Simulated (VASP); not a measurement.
Write the native input for VASP 6.6.1 that does the following.

```
Task                   : single point
Functional             : r2SCAN
Potentials or basis    : VASP PAW PBE potentials, release 64 (Li_sv, B)
Cutoff                 : 520 eV
k mesh                 : 8 × 8 × 1
Occupations            : gaussian, width 0.1 eV
Spin                   : no spin polarisation
Dipole correction      : yes
Further INCAR settings : ALGO = Normal; EDIFF = 1e-06; NBANDS = 18
```

The system is Li5B, a slab with vacuum.

```
Li B
1.0
     3.47709    0.00000    0.00000
     0.00000    3.47709    0.00000
     0.00000    0.00000   25.95419
Li B
5 1
Cartesian
  1.7385 1.7385 8.5000
  0.0000 0.0000 10.2385
  1.7385 1.7385 11.9856
  0.0000 0.0000 13.7055
  1.7385 1.7385 15.5907
  1.7385 1.7385 17.8518
```

The input as run:

POSCAR

```
Li5B
1.0
    3.4770929272      0.0000000000      0.0000000000
    0.0000000000      3.4770929272      0.0000000000
    0.0000000000      0.0000000000     25.9541858545
Li B
5 1
Direct
    0.5000000000      0.5000000000      0.3275001592
    0.0000000000      0.0000000000      0.3944853644
    0.5000000000      0.5000000000      0.4617998257
    0.0000000000      0.0000000000      0.5280648147
    0.5000000000      0.5000000000      0.6007013463
    0.5000000000      0.5000000000      0.6878210546
```

INCAR.step1

```
ALGO     = Normal         # electronic algorithm
DIPOL    = 0.5 0.5 0.500
EDIFF    = 1E-4           # SCF threshold, eV
ENCUT    = 520            # plane-wave cutoff, eV
GGA      = PE             # functional
IDIPOL   = 3            
ISMEAR   = 0              # smearing method
LASPH    = T              # aspherical terms in the spheres
LCHARG   = F              # write CHGCAR
LDIPOL   = T            
LREAL    = F              # projectors in reciprocal space
LWAVE    = T              # write WAVECAR
NBANDS   = 18             # bands
NELM     = 100            # most SCF steps
PREC     = Accurate       # precision mode
SIGMA    = 0.1            # smearing width, eV
```

INCAR.step2

```
ALGO     = Normal         # electronic algorithm
DIPOL    = 0.5 0.5 0.500
EDIFF    = 1E-6           # SCF threshold, eV
ENCUT    = 520            # plane-wave cutoff, eV
IDIPOL   = 3            
ISIF     = 2              # what is computed and relaxed
ISMEAR   = 0              # smearing method
ISTART   = 1            
LASPH    = T              # aspherical terms in the spheres
LCHARG   = F              # write CHGCAR
LDIPOL   = T            
LMIXTAU  = T            
LREAL    = F              # projectors in reciprocal space
LWAVE    = F              # write WAVECAR
METAGGA  = R2SCAN         # meta-GGA
NBANDS   = 18             # bands
NELM     = 100            # most SCF steps
PREC     = Accurate       # precision mode
SIGMA    = 0.1            # smearing width, eV
```

KPOINTS

```
k-points
0
Gamma
  8 8 1
```

Potentials or basis: VASP PAW PBE potentials, release 64 (Li_sv, B).

Launch:

```bash
$ cat potpaw_PBE.64/Li_sv/POTCAR potpaw_PBE.64/B/POTCAR > POTCAR
$ cp INCAR.step1 INCAR
$ mpirun -np 1 vasp_std > vasp.out
$ cp INCAR.step2 INCAR
$ mpirun -np 1 vasp_std > vasp.out
```

It gave:

```json
{
  "Largest force": "0.070 eV/Å",
  "Band gap on the k mesh": "zero (bands 9 and 10 overlap by 1.09 eV)"
}
```

Caveat: the PAW data sets were made with another functional, which shifts forces and pressure a little.

It took 13 min on 1 thread of Intel(R) Xeon(R) 6975P-C (Granite Rapids), with other jobs on the host, peak memory 0.42 GiB.
